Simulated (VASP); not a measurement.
Wanted: the native input for a VASP 6.6.1 run.

| Property | Result |
| --- | --- |
| Task | single point |
| Functional | PBEsol |
| Potentials or basis | VASP PAW PBE potentials, release 64 (Pt, W_sv, Te) |
| Cutoff | 400 eV |
| k mesh | 2 × 2 × 2, shifted |
| Occupations | fermi-dirac, width 0.05 eV |
| Spin | no spin polarisation |
| Dipole correction | no |
| Further INCAR settings | ALGO = Normal; EDIFF = 1e-06; NBANDS = 62; NELMDL = -8 |

The structure of Te8PtW3 lies in POSCAR:

```
Te8PtW3
1.0
    6.9911180000      0.0000000000      0.0000000000
   -3.4955580000      6.0544860000      0.0000000000
    0.0000000000      0.0000000000     18.0000000000
Pt W Te
1 3 8
Direct
    0.1725730000      0.3318170000      0.5014280000
    0.1613300000      0.8299640000      0.5004500000
    0.6772640000      0.3449150000      0.4961450000
    0.6686950000      0.8360570000      0.5005140000
    0.3214790000      0.1591760000      0.6017720000
    0.3260310000      0.6693960000      0.5997670000
    0.8437090000      0.1700900000      0.5981010000
    0.8329240000      0.6594420000      0.6022880000
    0.3326890000      0.1557130000      0.4011120000
    0.3244720000      0.6645170000      0.3991270000
    0.8375690000      0.1703970000      0.4011650000
    0.8299630000      0.6560670000      0.3985850000
```

The input as run:

INCAR

```
ALGO     = Normal         # electronic algorithm
EDIFF    = 1E-6           # SCF threshold, eV
ENCUT    = 400            # plane-wave cutoff, eV
GGA      = PS             # functional
GGA_COMPAT= F            
ISIF     = 2              # what is computed and relaxed
ISMEAR   = -1             # smearing method
LASPH    = T              # aspherical terms in the spheres
LCHARG   = F              # write CHGCAR
LREAL    = F              # projectors in reciprocal space
LWAVE    = F              # write WAVECAR
NBANDS   = 62             # bands
NELM     = 120            # most SCF steps
NELMDL   = -8           
PREC     = Accurate       # precision mode
SIGMA    = 0.05           # smearing width, eV
```

KPOINTS

```
Automatic mesh
0
Gamma
  2 2 2
  0.5 0.5 0.5
```

Potentials or basis: VASP PAW PBE potentials, release 64 (Pt, W_sv, Te).

Launch:

```bash
$ cat potpaw_PBE.64/Pt/POTCAR potpaw_PBE.64/W_sv/POTCAR potpaw_PBE.64/Te/POTCAR > POTCAR
$ mpirun -np 1 vasp_std > vasp.out
```

Results of the run:

| Item | Value |
| --- | --- |
| Largest force | 2.292 eV/Å |
| Band gap on the k mesh | zero (bands 50 and 51 overlap by 0.12 eV) |

Caveat: the k points lie up to 0.52 Å⁻¹ apart; there is no dipole correction, which matters where the two faces differ; the PAW data sets were made with another functional, which shifts forces and pressure a little; spin-orbit coupling is left out, which moves the levels of the heavy elements.

It took 27 min on 1 thread of Oxide Virtual Turin-like Processor, on a shared host, peak memory 0.72 GiB.
